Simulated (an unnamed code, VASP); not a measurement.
**Two plane-wave programs on Br**

File POSCAR:

```
Br
1.0
    3.6477160410      0.0000000000      0.0000000000
   -1.8238580205      3.1590147573      0.0000000000
    0.0000000000      0.0000000000     11.7646041924
Br
4
Direct
    0.0000000000      0.0000000000      0.0000000000
    0.0000000000      0.0000000000      0.5000000000
    0.3333333333      0.6666666667      0.7500000000
    0.6666666667      0.3333333333      0.2500000000
```

The input INCAR.step1:

```
SYSTEM = Br
PREC = Accurate
ENCUT = 600
ISMEAR = 0
SIGMA = 0.1
LREAL = .FALSE.
LASPH = .TRUE.
NELM = 80
GGA = PE
ALGO = Normal
EDIFF = 1E-4
LWAVE = .TRUE.
LCHARG = .FALSE.
```

INCAR.step2

```
SYSTEM = Br
PREC = Accurate
ENCUT = 600
EDIFF = 1E-6
ISMEAR = 0
SIGMA = 0.1
LREAL = .FALSE.
LASPH = .TRUE.
NELM = 80
ALGO = Normal
ISIF = 3
LWAVE = .FALSE.
LCHARG = .FALSE.
METAGGA = R2SCAN
LMIXTAU = .TRUE.
IBRION = 2
NSW = 90
EDIFFG = -0.04
ISTART = 1
```

Contents of KPOINTS:

```
regular mesh
0
G
  6 6 2
  0 0 0
```

Input for the unnamed code:

```yaml
crystal:
  lattice:
    - [3.647716041, 0.0, 0.0]
    - [-1.8238580205, 3.1590147573, 0.0]
    - [0.0, 0.0, 11.7646041924]
  atoms:
    - { symbol: Br, position: [0.0, 0.0, 0.0] }
    - { symbol: Br, position: [0.0, 0.0, 0.5] }
    - { symbol: Br, position: [0.3333333333, 0.6666666667, 0.75] }
    - { symbol: Br, position: [0.6666666667, 0.3333333333, 0.25] }
basis:
  ecutwfc: 500
kpoints:
  mp_grid: { grid: [6, 6, 2] }
hamiltonian:
  xc: r2scan
scf:
  occupations: { method: gaussian, width: 0.1 }
  lower_state_search: "off"
output:
  forces: true
  stress: true
  eigenvalues: true
relax:
  adjacent_minimum: "off"
  f_tol: 0.04
  max_steps: 70
  cell: { stress_tol: 0.4 }
```

Alike in both runs: task relaxation of cell and atoms; functional r2SCAN; k mesh 6 × 6 × 2; occupations gaussian, width 0.1 eV; no spin polarisation.

|  | VASP | unnamed code |
| --- | --- | --- |
| version | VASP 6.6.1 | unnamed code |
| potentials or method | VASP PAW PBE potentials, release 64 (Br) | scalar-relativistic, plane waves, PAW |
| plane-wave cutoff (eV) | 600 | 500 |
| valence electrons in the cell | 28 | 28 |

VASP gave:

```
gap on the k mesh at the Fermi level, each at its own relaxed structure (eV)  : none
relaxed volume (Å³/atom)                                                      : 28.02
relaxed length of the cell vector where the two differ most in proportion (Å) : 8.487
```

Q: Which values does the unnamed code return?

A: gap on the k mesh at the Fermi level, each at its own relaxed structure (eV): none; relaxed volume (Å³/atom): 27.96; relaxed length of the cell vector where the two differ most in proportion (Å): 8.472.

VASP's potentials were made for PBE, not for r2SCAN. A gap of «none» marks a metal or a gap that the smearing closes.

Noted on VASP's run: the volume moved by over 15 %.
